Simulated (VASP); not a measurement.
## Ho2Sb2N: single point with PBE

The system is Ho2Sb2N.

```
Ho Sb N
1.0
     6.73231    0.00000    0.00000
     0.00000    6.73231    0.00000
     0.00000    0.00000    7.80524
Ho Sb N
4 4 2
Direct
  0.72128 0.27872 0.00000
  0.27872 0.72128 0.00000
  0.22128 0.22128 0.50000
  0.77872 0.77872 0.50000
  0.00000 0.00000 0.20569
  0.50000 0.50000 0.70569
  0.50000 0.50000 0.29431
  0.00000 0.00000 0.79431
  0.00000 0.00000 0.50000
  0.50000 0.50000 0.00000
```

The cell was generated, and may not be a known phase.

| Property | Result |
| --- | --- |
| Program | VASP 6.6.1 |
| Task | single point |
| Functional | PBE |
| Potentials or basis | VASP PAW PBE potentials, release 64 (Ho_3, Sb, N), 4f in core |
| Cutoff | 600 eV |
| k mesh | 3 × 3 × 3 |
| Occupations | gaussian, width 0.2 eV |
| Spin | no spin polarisation |

| Quantity | Value |
| --- | --- |
| Pressure | 0.5 GPa |
| Largest force | 0.149 eV/Å |
| Band gap on the k mesh | zero (bands 33 and 34 overlap by 1.15 eV) |

Forces on the atoms (eV/Å):
```
Ho   0.106 -0.106  0.000
Ho  -0.106  0.106  0.000
Ho   0.106  0.106  0.000
Ho  -0.106 -0.106  0.000
Sb   0.000  0.000 -0.013
Sb   0.000  0.000 -0.013
Sb   0.000  0.000  0.013
Sb   0.000  0.000  0.013
N    0.000  0.000  0.000
N    0.000  0.000  0.000
```

Stress tensor (GPa, compression positive):
```
0.68 0.00 0.00
0.00 0.68 0.00
0.00 0.00 0.15
```

Levels at points of the mesh, in eV from the Fermi level:
```tsv
k point	band 30	band 31	band 32	band 33	band 34	band 35	band 36	band 37	band 38	band 39
(0.00, 0.00, 0.00)	-1.49	-1.11	-1.11	-0.98	-0.98	-0.58	0.20	0.31	0.50	1.78
```

Wall time 2.4 min on 1 thread of Intel(R) Xeon(R) 6975P-C (Granite Rapids) (shared host), peak memory 0.5 GiB.

Caveat: spin-orbit coupling is left out, which moves the levels of the heavy elements; the 4f electrons are frozen in the core, so they carry no moment and show no levels; the run has no spin polarisation. With open d or f shells a metallic result of PBE can be an artefact of self-interaction; +U or a hybrid may open a gap.
